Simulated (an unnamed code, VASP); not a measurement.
LiTa3 in VASP and in the unnamed code

The input INCAR:

```
  ALGO = Fast
  EDIFF = 1E-7
  EDIFFG = -0.04
  ENCUT = 600
  GGA = PE
  IBRION = 2
  ISIF = 3
  ISMEAR = 0
  LASPH = True
  LCHARG = False
  LREAL = False
  LWAVE = False
  NELM = 60
  NSW = 90
  PREC = Accurate
  SIGMA = 0.1
```

The input KPOINTS:

```
k-points
0
Gamma
  4 4 4
```

File POSCAR:

```
LiTa3
1.0
    3.9310060713      0.0000000000      0.0000000000
    0.0000000000      3.9310060713      0.0000000000
    0.0000000000      0.0000000000      3.9310060713
Li Ta
1 3
Direct
    0.0000000000      0.0000000000      0.0000000000
    0.0000000000      0.5000000000      0.5000000000
    0.5000000000      0.0000000000      0.5000000000
    0.5000000000      0.5000000000      0.0000000000
```

Input for the unnamed code:

```yaml
crystal:
  lattice:
    - [3.9310060713, 0.0, 0.0]
    - [0.0, 3.9310060713, 0.0]
    - [0.0, 0.0, 3.9310060713]
  atoms:
    - { symbol: Li, position: [0.0, 0.0, 0.0] }
    - { symbol: Ta, position: [0.0, 0.5, 0.5] }
    - { symbol: Ta, position: [0.5, 0.0, 0.5] }
    - { symbol: Ta, position: [0.5, 0.5, 0.0] }
basis:
  ecutwfc: 420
kpoints:
  mp_grid: { grid: [4, 4, 4] }
hamiltonian:
  xc: pbe
scf:
  occupations: { method: gaussian, width: 0.1 }
  lower_state_search: "off"
output:
  forces: true
  stress: true
  eigenvalues: true
relax:
  adjacent_minimum: "off"
  f_tol: 0.04
  max_steps: 70
  cell: { stress_tol: 0.4 }
```

Alike in both runs: task relaxation of cell and atoms; functional PBE; k mesh 4 × 4 × 4; occupations gaussian, width 0.1 eV; no spin polarisation.

```csv
,VASP,unnamed code
version,VASP 6.6.1,unnamed code
potentials or method,"VASP PAW PBE potentials, release 64 (Li_sv, Ta_pv)","scalar-relativistic, plane waves, PAW"
plane-wave cutoff (eV),600,420
valence electrons in the cell,36,42
```

```csv
,VASP,unnamed code,unnamed code less VASP
"gap on the k mesh at the Fermi level, each at its own relaxed structure (eV)",none,none,-
relaxed volume (Å³/atom),17.20,17.23,+0.028
relaxed length of the cell vector where the two differ most in proportion (Å),4.098,4.100,+0.0023
```

A gap of «none» marks a metal or a gap that the smearing closes. VASP's potentials hold 36 valence electrons a cell and the unnamed code's 42, so a difference there can come from the potentials and not from the codes.

The k mesh is coarse, so the values compare programs but aren't converged. Neither program's run includes spin-orbit coupling. Noted on VASP's run: the cutoff is under 1.25 times that of the potentials, so the pressure is a little rough.

Run times:

|  | VASP | unnamed code |
| --- | --- | --- |
| wall time | not given | 4.5 s |
| run on | 1 core | 1 thread |
| processor | Intel Xeon Platinum 8175M (Skylake/Cascade Lake) | AMD EPYC 7R43 (Zen 3) |
| launch command | `mpirun -np 1 vasp_std > vasp.out` | `dft run input.yaml --threads 1 --pin off --max-ram 2560MiB --backend cpu --events-out ev --progress --plain --runs-dir out` |

Each run was timed once on a host shared with other jobs, which can slow it. The unnamed code's time covers its whole relaxation, of 4 steps. The unnamed code was a development build.
